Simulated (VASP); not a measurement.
Runs of VASP 6.6.1 on NiO. The structure is cubic, space group Fm-3m (No. 225). The conventional cell has a = 4.183 Å, b = 4.183 Å, c = 4.183 Å, α = 90.00°, β = 90.00°, γ = 90.00°. Within 2.8 Å of Ni (site symmetry m-3m) lie 6 O at 2.09 Å. O (site symmetry m-3m) has 6 Ni at 2.09 Å within 2.8 Å. 

```csv
spin,fixed moment (μB),gap on the mesh (eV),pressure (GPa),moment (μB)
off,-,none,-28.1,-
"collinear, ferromagnetic start",2.0,-,-15.6,2.00
"collinear, ferromagnetic start",-,1.71,-15.6,2.00
"collinear, ferromagnetic start",1.0,-,(a),1.00
"collinear, ferromagnetic start",0.5,-,(b),0.50
```

Alike in all rows: task single point; level LDA+U; potentials or basis VASP PAW LDA potentials, release 64 (Ni, O); Ni d U = 6.0 eV, J = 0.9 eV; cell as given; k mesh 8 × 8 × 8; cutoff (eV) 520; smearing gaussian 0.05 eV.

Problem. Estimate the missing entries.

Solution. (a) -23.3; (b) -26.7.

Caveats: a cell with one magnetic atom can't hold antiferromagnetic order, which such compounds often take (some runs); the total moment is fixed, so each spin has its own Fermi level (some runs); U without spin polarisation on a metal has little footing (some runs).

A k mesh can miss the band edges.

A gap of «none» marks levels without a gap at the run's occupations.

Run times: 5 timed runs behind this (LDA+U single point; inputs of 2 atoms) took 5.2 to 13 s of wall time each (median 12 s), on one MPI rank of Intel Xeon 6975P-C. Launch command: `mpirun -np 1 vasp_std > vasp.out`. The hosts were shared with other jobs, which can slow a run.
